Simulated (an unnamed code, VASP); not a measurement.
# SiO2 in VASP and in the unnamed code

```
CELL_PARAMETERS angstrom
4.23095 0.00000 0.00000
0.00000 4.23095 0.00000
0.00000 0.00000 23.43633
ATOMIC_POSITIONS crystal
Si 0.00000 0.00000 0.30902
Si 0.50000 0.50000 0.34779
Si 0.00000 0.00000 0.41757
Si 0.50000 0.50000 0.46845
Si 0.00000 0.00000 0.53155
Si 0.50000 0.50000 0.58243
Si 0.00000 0.00000 0.65221
Si 0.50000 0.50000 0.69098
O 0.72694 0.72694 0.29331
O 0.27306 0.27306 0.29331
O 0.79644 0.20356 0.35796
O 0.20356 0.79644 0.35796
O 0.69579 0.69579 0.41236
O 0.30421 0.30421 0.41236
O 0.80587 0.19413 0.47240
O 0.19413 0.80587 0.47240
O 0.69413 0.69413 0.52760
O 0.30587 0.30587 0.52760
O 0.80421 0.19579 0.58764
O 0.19579 0.80421 0.58764
O 0.70356 0.70356 0.64204
O 0.29644 0.29644 0.64204
O 0.77306 0.22694 0.70669
O 0.22694 0.77306 0.70669
```

Alike in both runs: functional PBE; k mesh 4 × 4 × 1; occupations gaussian, width 0.03 eV; no spin polarisation.

The unnamed code relaxed the structure, and its values are those at the end. VASP's run is a single point on that final structure, the one shown.

|  | VASP | unnamed code |
| --- | --- | --- |
| version | VASP 6.6.1 | unnamed code |
| potentials or method | VASP PAW PBE potentials, release 64 (Si, O), cutoff 520 eV | scalar-relativistic, plane waves, PAW |
| valence electrons in the cell | 128 | 128 |

VASP gave:

* gap on the k mesh at the Fermi level (eV): 2.43
* least direct gap on the mesh (eV): 2.43
* rms of the force components (eV/Å): 0.017

Problem. Estimate the unnamed code's values.

Solution. gap on the k mesh at the Fermi level (eV): 2.47; least direct gap on the mesh (eV): 2.47; rms of the force components (eV/Å): 0.008.

The functional is the same, so the differences come from potentials, cutoffs and numerics.

Cost of the runs:

|  | VASP | unnamed code |
| --- | --- | --- |
| wall time | not given | 7 s |
| run on | 1 core | 4 threads |
| processor | virtual AMD Turin | AMD EPYC 7R13 (Zen 3) |
| GPUs | none | 1 NVIDIA H100 GPU |
| launch command | `mpirun -np 1 vasp_std > vasp.out` | not recorded |

Each time is that of a single run on a host shared with other jobs, which can slow it. The unnamed code's time covers its whole relaxation, of 7 steps. The unnamed code was a development build. These times show the scale of the cost.
